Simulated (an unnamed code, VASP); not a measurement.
# SeF: VASP beside the unnamed code

Contents of INCAR:

```
ALGO = Normal
EDIFF = 1E-7
EDIFFG = -0.01
ENCUT = 600
GGA = PE
GGA_COMPAT = F
IBRION = 2
ISIF = 3
ISMEAR = -1
LASPH = T
LCHARG = F
LREAL = F
LWAVE = F
NELM = 120
NELMIN = 4
NSW = 60
PREC = Accurate
SIGMA = 0.0132
```

KPOINTS

```
k-points
0
Gamma
  6 6 6
```

Contents of POSCAR:

```
SeF
1.0
    0.0000000000      2.5253680000      2.5253680000
    2.5253680000      0.0000000000      2.5253680000
    2.5253680000      2.5253680000      0.0000000000
F Se
1 1
Direct
    0.0000000000      0.0000000000      0.0000000000
    0.5000000000      0.5000000000      0.5000000000
```

Input for the unnamed code:

```yaml
crystal:
  lattice:
    - [0.0, 2.525368, 2.525368]
    - [2.525368, 0.0, 2.525368]
    - [2.525368, 2.525368, 0.0]
  atoms:
    - { symbol: F, position: [0.0, 0.0, 0.0] }
    - { symbol: Se, position: [0.5, 0.5, 0.5] }
  symmetry: { tolerance: 0.0003 }
kpoints:
  mp_grid: { grid: [6, 6, 6], shift: [0, 0, 0] }
magnetization:
  spin_polarized: false
scf:
  occupations: { method: fermi_dirac, width: 0.0132 }
hamiltonian:
  pseudopotentials: { kind: paw }
  xc: pbe
basis:
  ecutwfc: 420
output:
  forces: true
  stress: true
  eigenvalues: true
relax:
  max_steps: 40
  cell: {}
```

Alike in both runs: task relaxation of cell and atoms; functional PBE; k mesh 6 × 6 × 6; occupations fermi-dirac, width 0.0132 eV; no spin polarisation.

|  | VASP | unnamed code |
| --- | --- | --- |
| version | VASP 6.6.1 | unnamed code |
| potentials or method | VASP PAW PBE potentials, release 64 (F, Se), cutoff 600 eV | PAW plane waves |
| valence electrons in the cell | 13 | 23 |

```csv
,VASP,unnamed code,unnamed code less VASP
"gap on the k mesh at the Fermi level, each at its own relaxed structure (eV)",none,none,-
relaxed volume (Å³/atom),17.52,17.58,+0.063
relaxed cell length with the largest relative difference (Å),3.673,3.677,+0.0044
```

A gap of «none» marks a metal or a gap that the smearing closes. VASP's potentials hold 13 valence electrons a cell and the unnamed code's 23, so a difference there can come from the potentials and not from the codes.

Cost of the runs:

|  | VASP | unnamed code |
| --- | --- | --- |
| wall time | not given | 5.5 s |
| run on | 1 core | 1 thread |
| processor | Intel Xeon Platinum 8259CL (Skylake/Cascade Lake) | Arm Neoverse V2 |
| launch command | `mpirun -np 1 vasp_std > vasp.out` | `dft run input.yaml --threads 1 --pin off --max-ram 2560MiB --backend cpu --events-out ev --progress --plain --runs-dir out` |

Each time is that of a single run on a host shared with other jobs, which can slow it. The unnamed code's time covers its whole relaxation, of 8 steps. The unnamed code was a development build.
